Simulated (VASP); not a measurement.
Set up this calculation in VASP 6.6.1, as the native input.

| Item | Value |
| --- | --- |
| Task | single point |
| Functional | LDA |
| Potentials or basis | VASP PAW LDA potentials, release 64 (Pt_sv_GW) |
| Cutoff | 570 eV |
| k mesh | 18 × 18 × 10 |
| Occupations | gaussian, width 0.15 eV |
| Spin | no spin polarisation |
| Dipole correction | no |
| Further INCAR settings | ALGO = Normal; EDIFF = 1e-06; NBANDS = 25 |

The structure of Pt lies in POSCAR:

```
Pt
1.0
    2.7081940711      0.0000000000      0.0000000000
   -1.3540970355      2.3453648639      0.0000000000
    0.0000000000      0.0000000000      4.6773974959
Pt
2
Direct
    0.6463499984      0.2926999967      0.7500000000
    0.3536500016      0.7073000033      0.2500000000
```

This cell differs from its parent crystal: atoms displaced along a vibrational mode.

One way to write it, as run:

INCAR

```
PREC = Accurate
ENCUT = 570
EDIFF = 1E-6
ISMEAR = 0
SIGMA = 0.15
LREAL = F
LASPH = T
NELM = 120
ALGO = Normal
ISIF = 2
LWAVE = F
LCHARG = F
GGA = CA
NBANDS = 25
GGA_COMPAT = F
```

KPOINTS

```
regular mesh
0
Gamma
  18 18 10
```

Potentials or basis: VASP PAW LDA potentials, release 64 (Pt_sv_GW).

Command:

```console
$ cat potpaw_LDA.64/Pt_sv_GW/POTCAR > POTCAR
$ mpirun -np 1 vasp_std > vasp.out
```

It gave:

The pressure is 0.2 GPa and the largest force is 0.122 eV/Å. The band gap on the k mesh is zero (bands 18 and 19 overlap by 1.43 eV).

Caveat: the cell differs from its parent crystal (atoms displaced along a vibrational mode); spin-orbit coupling is left out, which moves the levels of the heavy elements.

Wall time 6 min on 1 thread of Intel(R) Xeon(R) Platinum 8259CL CPU @ 2.50GHz (Skylake/Cascade Lake) (shared host), peak memory 0.45 GiB.
